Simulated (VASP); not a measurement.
Here is a VASP 6.6.1 calculation.

File INCAR:

```
SYSTEM = Si
PREC     = Accurate       ! precision mode
ENCUT    = 520            ! plane-wave cutoff, eV
EDIFF    = 1E-6           ! SCF threshold, eV
ISMEAR   = 0              ! smearing method
SIGMA    = 0.02           ! smearing width, eV
LREAL    = .False.        ! projectors in reciprocal space
LASPH    = .True.         ! aspherical terms in the spheres
NELM     = 60             ! most SCF steps
ALGO     = Normal         ! electronic algorithm
ISIF     = 2              ! what is computed and relaxed
LWAVE    = .False.        ! write WAVECAR
LCHARG   = .True.         ! write CHGCAR
GGA      = PE             ! functional
LELF     = .True.         ! ELF
LVHAR    = .True.       
NBANDS   = 16             ! bands
```

The input KPOINTS:

```
regular mesh
0
Gamma
  12 12 6
  0 0 0
```

Contents of POSCAR:

```
Si
1.0
    3.8512806290      0.0000000000      0.0000000000
   -1.9256403145      3.3353068618      0.0000000000
    0.0000000000      0.0000000000      6.3650227422
Si
4
Direct
    0.3333333333      0.6666666667      0.0629309405
    0.6666666667      0.3333333333      0.5629309405
    0.3333333333      0.6666666667      0.4370690595
    0.6666666667      0.3333333333      0.9370690595
```

Potentials or basis: VASP PAW PBE potentials, release 64 (Si).

Run with:

```console
$ cat potpaw_PBE.64/Si/POTCAR > POTCAR
$ mpirun -np 1 vasp_std > vasp.out
```

Problem. What does it give for the pressure?

Solution. -0.1 GPa.

Problem. What does it give for the band gap on the k mesh?

Solution. 0.45 eV (least direct gap 0.99 eV).

A k mesh can miss the band edges.

Cost: the PBE single point behind this (4 atoms in its input) needed 36 s on one MPI rank of Intel Xeon 6975P-C (Granite Rapids). The host was shared with other jobs, which can slow a run.
